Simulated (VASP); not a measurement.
**Sr7Hf7BO24 (a cell with a defect): single point with PBEsol**

Sr7Hf7BO24 (a cell with a defect):

```
Sr B Hf O
1.0
     8.21113    0.00000    0.00000
     0.00000    8.21113    0.00000
     0.00000    0.00000    8.21113
Sr B Hf O
7 1 7 24
Direct
  0.05824 0.06042 0.44883
  0.01143 0.47642 0.01957
  0.97917 0.51100 0.50296
  0.47719 0.99875 0.01851
  0.49921 0.00163 0.50384
  0.52277 0.52063 0.97916
  0.47908 0.48230 0.50215
  0.32227 0.31765 0.15341
  0.24450 0.24154 0.76350
  0.25138 0.72772 0.25047
  0.24329 0.73817 0.75343
  0.73170 0.25649 0.24729
  0.74472 0.24790 0.75355
  0.75984 0.76304 0.25089
  0.76182 0.76216 0.75125
  0.23731 0.24212 0.02892
  0.28622 0.24667 0.52650
  0.29757 0.74714 0.00221
  0.22967 0.68668 0.50280
  0.76233 0.30212 0.00088
  0.68982 0.24232 0.50267
  0.72371 0.74001 0.00235
  0.80224 0.79030 0.50133
  0.96375 0.29170 0.29358
  0.99428 0.26421 0.71943
  0.00378 0.70528 0.23283
  0.00110 0.70111 0.77799
  0.47517 0.26311 0.19640
  0.49512 0.24557 0.79811
  0.50840 0.72837 0.28991
  0.50469 0.73879 0.71880
  0.28854 0.96080 0.28641
  0.25719 0.98729 0.73496
  0.27374 0.46965 0.20836
  0.26855 0.48895 0.78559
  0.71133 0.00843 0.24085
  0.71905 0.00415 0.76607
  0.71315 0.51381 0.28186
  0.72329 0.50702 0.72143
```

```yaml
Program: VASP 6.6.1
Task: single point
Functional: PBEsol
Potentials_or_basis: VASP PAW PBE potentials, release 64 (Sr_sv, B, Hf_pv, O)
Cutoff: 520 eV
k_mesh: 1 × 1 × 1, shifted
Occupations: fermi-dirac, width 0.05 eV
Spin: collinear spin
Fixed_moment: 1 μB
Dipole_correction: no
Further_INCAR_settings: LREAL = Auto; ALGO = Normal; EDIFF = 1e-06; NBANDS = 172; ISYM = 0
```

The pressure is -3.2 GPa, the largest force is 0.429 eV/Å and the net moment is 1.00 μB per cell. The site moments are Sr +0.01, -0.00 (each value once); B -0.00; Hf +0.01, -0.02, -0.00, -0.01, +0.00 (each value once); O +0.00, -0.05, +0.01, -0.01, +0.02, +0.03, +0.07, -0.04, +0.34, +0.15, +0.27 (each value once) μB. The valence electrons inside the program's atomic spheres are Sr 7.96, 7.98, 7.94, 8.01, 7.97 (each value once); B 2.16; Hf 8.65, 8.57, 8.64, 8.56 (each value once); O 5.11, 4.99, 5.03, 5.02, 5.01, 5.00, 5.04, 5.14, 4.96, 4.97, 5.13 (each value once).

Forces in eV/Å, atoms in the order of the input:
```
Sr  -0.039  0.020  0.023
Sr  -0.021 -0.013 -0.044
Sr  -0.028 -0.077  0.078
Sr   0.009 -0.001 -0.103
Sr  -0.008 -0.044  0.131
Sr   0.016 -0.020 -0.135
Sr   0.055  0.031  0.140
B   -0.052 -0.013  0.041
Hf   0.059 -0.169 -0.063
Hf   0.016 -0.099 -0.053
Hf   0.351  0.171  0.008
Hf   0.039  0.016  0.097
Hf  -0.017  0.209 -0.052
Hf  -0.025 -0.046  0.092
Hf  -0.359 -0.201 -0.123
O   -0.023 -0.029 -0.129
O   -0.059  0.082  0.102
O   -0.122 -0.019  0.043
O    0.017  0.094 -0.012
O   -0.029 -0.103  0.012
O    0.052 -0.001 -0.025
O    0.062  0.052  0.059
O   -0.058 -0.055 -0.063
O   -0.168 -0.011 -0.119
O    0.045 -0.029  0.060
O    0.002  0.105  0.028
O    0.028  0.061 -0.004
O    0.214 -0.006  0.072
O   -0.010 -0.025  0.015
O    0.014  0.022 -0.071
O   -0.124  0.135  0.019
O   -0.043 -0.120 -0.050
O   -0.095  0.012  0.032
O   -0.011  0.228  0.033
O   -0.123 -0.044 -0.013
O    0.080 -0.020 -0.015
O    0.094  0.029  0.016
O    0.060  0.035 -0.051
O    0.203 -0.156  0.027
```

Stress tensor (GPa, compression positive):
```
-2.55 -0.17 -0.48
-0.17 -2.16 -0.48
-0.48 -0.48 -4.96
```

Wall time 71 min on 1 thread of Intel Xeon 8259CL, with other jobs on the host, peak memory 1.1 GiB.

Caveat: the k points lie up to 0.38 Å⁻¹ apart; the PAW data sets were made with another functional, which shifts forces and pressure a little; the total moment is fixed, so each spin has its own Fermi level and the state may be an excited one.
